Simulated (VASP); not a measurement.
# BaNaClO (P4mm) in VASP: single point with PBEsol

Aim: the single point of BaNaClO with PBEsol.

Everything below comes from runs of VASP 6.6.1. Logs are shortened: lines on timing, memory, paths and dates and some standing lists are left out, and cuts for length are marked.

## Step 1: The cell of the first run

The typed cell holds 8 atoms: a = 3.922 Å, b = 3.922 Å, c = 11.074 Å, α = 90.00°, β = 90.00°, γ = 90.00°.

## Step 2: Single point, PBEsol

The input, INCAR:

```
PREC     = Accurate       # precision mode
ENCUT    = 520            # plane-wave cutoff, eV
EDIFF    = 1E-6           # SCF threshold, eV
ISMEAR   = 0              # smearing method
SIGMA    = 0.05           # smearing width, eV
LREAL    = False          # projectors in reciprocal space
LASPH    = True           # aspherical terms in the spheres
NELM     = 120            # most SCF steps
ALGO     = Normal         # electronic algorithm
ISIF     = 2              # what is computed and relaxed
LWAVE    = False          # write WAVECAR
LCHARG   = False          # write CHGCAR
GGA      = PS             # functional
NBANDS   = 40             # bands
GGA_COMPAT= False
```

The input, KPOINTS:

```
regular mesh
0
Gamma
  8 8 4
```

The input, POSCAR:

```
BaNaClO
1.0
   -3.9215619901      0.0000000000      0.0000000000
    0.0000000000     -3.9215619901      0.0000000000
    0.0000000000      0.0000000000     11.0743110964
Ba O Na Cl
2 2 2 2
Direct
    0.0000000000      0.0000000000      0.9966692663
    0.5000000000      0.5000000000      0.7612209022
    0.5000000000      0.5000000000      0.9956267120
    1.0000000000      0.0000000000      0.7619614792
    1.0000000000      0.0000000000      0.5248717612
    0.5000000000      0.5000000000      0.2333167744
    0.5000000000      0.5000000000      0.4882116266
    1.0000000000      0.0000000000      0.2697410307
```

Potentials or basis: VASP PAW PBE potentials, release 64 (Ba_sv, O, Na_pv, Cl).

The run is started by

```bash
$ cat potpaw_PBE.64/Ba_sv/POTCAR potpaw_PBE.64/O/POTCAR potpaw_PBE.64/Na_pv/POTCAR potpaw_PBE.64/Cl/POTCAR > POTCAR
$ mpirun -np 1 vasp_std > vasp.out
```

OUTCAR:

```text
PREC = Accurate
   ENCUT = 520
   EDIFF = 1E-6
   ISMEAR = 0
   LREAL = False
   LASPH = True
   NELM = 120
   ISIF = 2
   GGA = PS

 ion  position               nearest neighbor table
   1  0.000  0.000  0.997-   4 2.60   3 2.77   3 2.77   3 2.77   3 2.77   8 3.02   2 3.81   2 3.81
                             2 3.81   2 3.81
   2  0.500  0.500  0.761-   3 2.60   4 2.77   4 2.77   4 2.77   4 2.77   7 3.02   1 3.81   1 3.81
                             1 3.81   1 3.81
   3  0.500  0.500  0.996-   2 2.60   1 2.77   1 2.77   1 2.77   1 2.77
   4  0.000  0.000  0.762-   1 2.60   2 2.77   2 2.77   2 2.77   2 2.77
   5  0.000  0.000  0.525-
   6  0.500  0.500  0.233-
   7  0.500  0.500  0.488-   2 3.02
   8  0.000  0.000  0.270-   1 3.02

  LATTYP: Found a simple tetragonal cell.
 ALAT       =     3.9215619901
 C/A-ratio  =     2.8239541092

  Lattice vectors:

 A1 = (  -3.9215619901,   0.0000000000,   0.0000000000)
 A2 = (   0.0000000000,  -3.9215619901,   0.0000000000)
 A3 = (   0.0000000000,   0.0000000000,  11.0743110964)

Analysis of symmetry for initial positions (statically):
=====================================================================
 Subroutine PRICEL returns:
 Original cell was already a primitive cell.

 Routine SETGRP: Setting up the symmetry group for a
 simple tetragonal supercell.

 Subroutine GETGRP returns: Found  8 space group operations
 (whereof  8 operations were pure point group operations)
 out of a pool of 16 trial point group operations.

The static configuration has the point symmetry C_4v.

Analysis of symmetry for dynamics (positions and initial velocities):
=====================================================================
 Subroutine PRICEL returns:
 Original cell was already a primitive cell.

 Routine SETGRP: Setting up the symmetry group for a
 simple tetragonal supercell.

 Subroutine GETGRP returns: Found  8 space group operations
 (whereof  8 operations were pure point group operations)
 out of a pool of 16 trial point group operations.

The dynamic configuration has the point symmetry C_4v.

 Subroutine INISYM returns: Found  8 space group operations
 (whereof  8 operations are pure point group operations),
 and found     1 'primitive' translations

----------------------------------------------------------------------------------------

                                     Primitive cell

  volume of cell :     170.3079

  direct lattice vectors                    reciprocal lattice vectors
    -3.921561990  0.000000000  0.000000000    -0.255000432  0.000000000  0.000000000
     0.000000000 -3.921561990  0.000000000     0.000000000 -0.255000432  0.000000000
     0.000000000  0.000000000 11.074311096     0.000000000  0.000000000  0.090299071

  length of vectors
     3.921561990  3.921561990 11.074311096     0.255000432  0.255000432  0.090299071

  position of ions in fractional coordinates (direct lattice)
     0.000000000  0.000000000  0.996669266
     0.500000000  0.500000000  0.761220902
     0.500000000  0.500000000  0.995626712
     0.000000000  0.000000000  0.761961479
     0.000000000  0.000000000  0.524871761
     0.500000000  0.500000000  0.233316774
     0.500000000  0.500000000  0.488211627
     0.000000000  0.000000000  0.269741031

  ion indices of the primitive-cell ions
   primitive index   ion index
                 1           1
                 2           2
                 3           3
                 4           4
                 5           5
                 6           6
                 7           7
                 8           8

----------------------------------------------------------------------------------------

 KPOINTS: regular mesh

Automatic generation of k-mesh.
 Grid dimensions read from file:
 generate k-points for:    8    8    4

 Generating k-lattice:

  Cartesian coordinates                     Fractional coordinates (reciprocal lattice)
    -0.031875054  0.000000000  0.000000000     0.125000000  0.000000000  0.000000000
     0.000000000 -0.031875054  0.000000000     0.000000000  0.125000000  0.000000000
     0.000000000  0.000000000  0.022574768     0.000000000  0.000000000  0.250000000

  Length of vectors
     0.031875054  0.031875054  0.022574768

  Shift w.r.t. Gamma in fractional coordinates (k-lattice)
     0.000000000  0.000000000  0.000000000

 Subroutine IBZKPT returns following result:
 ===========================================

 Found     45 irreducible k-points:

 Following reciprocal coordinates:
            Coordinates               Weight
  0.000000  0.000000  0.000000      1.000000
  0.125000  0.000000  0.000000      4.000000
  0.250000  0.000000  0.000000      4.000000
  0.375000  0.000000  0.000000      4.000000
  0.500000  0.000000  0.000000      2.000000
  0.125000  0.125000  0.000000      4.000000
[... 16 lines left out ...]
  0.375000  0.125000  0.250000     16.000000
  0.500000  0.125000  0.250000      8.000000
 [... further k-points ...]
   k-points           NKPTS =     45   k-points in BZ     NKDIM =     45   number of bands    NBANDS=     40
   number of dos      NEDOS =    301   number of ions     NIONS =      8
   total plane-waves  NPLWV =  75600
   dimension x,y,z NGX =    30 NGY =   30 NGZ =   84
   dimension x,y,z NGXF=    60 NGYF=   60 NGZF=  168
   ions per type =               2   2   2   2
   NGX,Y,Z   is equivalent  to a cutoff of  12.72, 12.72, 12.61 a.u.
   NGXF,Y,Z  is equivalent  to a cutoff of  25.44, 25.44, 25.22 a.u.
 SYSTEM =  unknown system
   PREC   = accura    normal or accurate (medium, high low for compatibility)
   ISTART =      0    job   : 0-new  1-cont  2-samecut
   ICHARG =      2    charge: 1-file 2-atom 10-const
   ISPIN  =      1    spin polarized calculation?
   LNONCOLLINEAR =      F non collinear calculations
   LSORBIT =      F    spin-orbit coupling
   LASPH  =      T    aspherical Exc in radial PAW
   ENCUT  =  520.0 eV  38.22 Ry    6.18 a.u.   7.29  7.29 20.59*2*pi/ulx,y,z
   NELM   =    120;   NELMIN=  2; NELMDL= -5     # of ELM steps
   EDIFF  = 0.1E-05   stopping-criterion for ELM
   LREAL  =      F    real-space projection
   EDIFFG = 0.1E-04   stopping-criterion for IOM
   NSW    =      0    number of steps for IOM
   IBRION =     -1    ionic relax: 0-MD 1-quasi-New 2-CG
   NFREE  =      0    steps in history (QN), initial steepest desc. (CG)
   ISIF   =      2    stress and relaxation
   ISYM   =      2    0-nonsym 1-usesym 2-fastsym
   POTIM  = 0.5000    time-step for ionic-motion
   TEBEG  =    0.0;   TEEND  =   0.0 temperature during run
   PSTRESS=    0.0 pullay stress
   NELECT =      60.0000    total number of electrons
   NUPDOWN=      -1.0000    fix difference up-down
   EMIN   =  10.00;   EMAX   =-10.00  energy-range for DOS
   EFERMI =   0.00;   METHOD = LEGACY
   ISMEAR =     0;   SIGMA  =   0.05  broadening in eV -4-tet -1-fermi 0-gaus
   EFERMI_NEDOS =   21; number of points for ismear=-14 and -15
   IALGO  =     38    algorithm
   IMIX   =      4    mixing-type and parameters
     AMIX     =   0.40;   BMIX     =  1.00
     AMIX_MAG =   1.60;   BMIX_MAG =  1.00
  volume/ion in A,a.u.               =      21.29       143.66
  Fermi-wavevector in a.u.,A,eV,Ry     =   1.156237  2.184972 18.189419  1.336885
  Thomas-Fermi vector in A             =   2.292859
   LORBIT       =      0    0 simple, 1 ext, 2 COOP (PROOUT), +10 PAW based schemes
   GGA     = PS    functional components
   LHFCALC =     F    Hartree Fock is set to
   AEXX    =    0.0000 exact exchange contribution
   IVDW    =     0    specifies the selected vdW correction
   LEPSILON=     F    determine dielectric tensor
   LRPA    =     F    only Hartree local field effects (RPA)
 non-spin polarized calculation
 Gauss-broadening in eV      SIGMA  =   0.05
  energy-cutoff  :      520.00
  volume of cell :      170.31
 maximum number of plane-waves:      4612
 NGX is ok and might be reduce to    30
   NGX = 15   NGY = 15   NGZ = 41

 number of electron      60.0000018 magnetization

 Free energy of the ion-electron system (eV)
  ---------------------------------------------------
  ext. energy  EPLUGINS =         0.00000000
  ---------------------------------------------------
  free energy    TOTEN  =       -38.42817387 eV

  energy without entropy =      -38.42817387  energy(sigma->0) =      -38.42817387

 E-fermi :   1.8844     XC(G=0):  -9.2015

 val. band max:        1.6316581163   @ k =   0.5000   0.5000   0.5000
 cond. band min:       3.9578581525   @ k =   0.0000   0.0000   0.0000
 fundamental gap:      2.3262000363
 Fermi energy:         1.8843778239

 k-point     1 :       0.0000    0.0000    0.0000
  band No.  band energies     occupation
      1     -24.1045      2.00000
      2     -23.8726      2.00000
      3     -21.0384      2.00000
      4     -21.0384      2.00000
      5     -21.0304      2.00000
      6     -21.0304      2.00000
[... 32 lines left out ...]
     39       8.4032      0.00000
     40       8.8891      0.00000

 k-point     2 :       0.1250    0.0000    0.0000
  band No.  band energies     occupation
      1     -24.0831      2.00000
      2     -23.8678      2.00000
      3     -21.0414      2.00000
      4     -21.0380      2.00000
      5     -21.0336      2.00000
      6     -21.0301      2.00000
[... 32 lines left out ...]
     39       8.6445      0.00000
     40       8.7748      0.00000

 k-point     3 :       0.2500    0.0000    0.0000
  band No.  band energies     occupation
      1     -24.0270      2.00000
      2     -23.8602      2.00000
      3     -21.0488      2.00000
      4     -21.0411      2.00000
      5     -21.0371      2.00000
      6     -21.0293      2.00000
[... 853 lines left out ...]
  band No.  band energies     occupation
      1     -23.9427      2.00000
      2     -23.8578      2.00000
      3     -21.0551      2.00000
      4     -21.0475      2.00000
      5     -21.0386      2.00000
      6     -21.0308      2.00000
[... 32 lines left out ...]
     39       8.9458      0.00000
     40       9.0991      0.00000

 k-point    24 :       0.5000    0.1250    0.2500
  band No.  band energies     occupation
      1     -23.8914      2.00000
      2     -23.8829      2.00000
      3     -21.0580      2.00000
      4     -21.0504      2.00000
      5     -21.0381      2.00000
      6     -21.0304      2.00000
[... 32 lines left out ...]
     39       9.0605      0.00000
     40       9.0650      0.00000

 [... further k-points ...]

------------------------ aborting loop because EDIFF is reached ----------------------------------------

  FORCE on cell =-STRESS in cart. coord.  units (eV):
  Direction    XX          YY          ZZ          XY          YZ          ZX
  --------------------------------------------------------------------------------------
  -------------------------------------------------------------------------------------
  Total       -0.0256594     -0.0256594      2.7457867      0.0000000      0.0000000     -0.0000000
  in kB       -0.2413915     -0.2413915     25.8310755      0.0000000      0.0000000     -0.0000000
  external PRESSURE =       8.4494309 kB  Pullay stress =       0.0000000 kB

 VOLUME and BASIS-vectors are now :
 -----------------------------------------------------------------------------
  energy-cutoff  :      520.00
  volume of cell :      170.31
      direct lattice vectors                 reciprocal lattice vectors
    -3.921561990  0.000000000  0.000000000    -0.255000432  0.000000000  0.000000000
     0.000000000 -3.921561990  0.000000000     0.000000000 -0.255000432  0.000000000
     0.000000000  0.000000000 11.074311096     0.000000000  0.000000000  0.090299071

 POSITION                                       TOTAL-FORCE (eV/Angst)
 -----------------------------------------------------------------------------------
      0.00000      0.00000     11.03743         0.000000      0.000000      0.113519
     -1.96078     -1.96078      8.43000         0.000000     -0.000000     -0.125168
     -1.96078     -1.96078     11.02588         0.000000     -0.000000      0.133540
      0.00000      0.00000      8.43820        -0.000000      0.000000     -0.117742
      0.00000      0.00000      5.81259         0.000000      0.000000     -0.004374
     -1.96078     -1.96078      2.58382         0.000000      0.000000      0.004719
     -1.96078     -1.96078      5.40661         0.000000      0.000000     -0.072702
      0.00000      0.00000      2.98720        -0.000000      0.000000      0.068209
 -----------------------------------------------------------------------------------
    total drift:                               -0.000000     -0.000000      0.000469

  FREE ENERGIE OF THE ION-ELECTRON SYSTEM (eV)
  ---------------------------------------------------
  free  energy   TOTEN  =       -38.4281738689 eV

  energy  without entropy=      -38.4281738689  energy(sigma->0) =      -38.42817387
```

Wall time 4.7 min (1 thread of Intel Xeon (Emerald Rapids), shared host); peak memory 0.44 GiB.

Results:

```yaml
Free_energy: -38.4282 eV
Pressure: 0.8 GPa
Largest_force: 0.134 eV/Å
Band_gap_on_the_k_mesh: 2.33 eV (least direct gap 2.46 eV)
```

Forces in eV/Å, atoms in the order of the input:
```
Ba   0.000  0.000  0.114
Ba   0.000  0.000 -0.125
O    0.000  0.000  0.134
O    0.000  0.000 -0.118
Na   0.000  0.000 -0.004
Na   0.000  0.000  0.005
Cl   0.000  0.000 -0.073
Cl   0.000  0.000  0.068
```

Levels at points of the mesh, in eV from the valence-band top:
| k point | band 28 | band 29 | band 30 | band 31 | band 32 | band 33 |
| --- | --- | --- | --- | --- | --- | --- |
| (0.00, 0.00, 0.00) | -0.27 | -0.14 | -0.14 | 2.33 | 3.08 | 3.88 |
| (0.50, 0.00, 0.00) | -1.32 | -0.92 | -0.92 | 4.63 | 4.64 | 5.50 |
| (0.50, 0.50, 0.00) | -0.10 | 0.00 | 0.00 | 2.89 | 2.89 | 5.44 |
| (0.00, 0.00, 0.50) | -0.27 | -0.14 | -0.14 | 2.33 | 3.70 | 3.80 |
| (0.50, 0.00, 0.50) | -1.32 | -0.85 | -0.85 | 4.56 | 4.57 | 5.35 |
| (0.50, 0.50, 0.50) | -0.11 | 0.00 | 0.00 | 3.03 | 3.03 | 5.00 |

Caveat: the PAW data sets were made with another functional, which shifts forces and pressure a little; spin-orbit coupling is left out, which moves the levels of the heavy elements. A k mesh can miss the band edges.
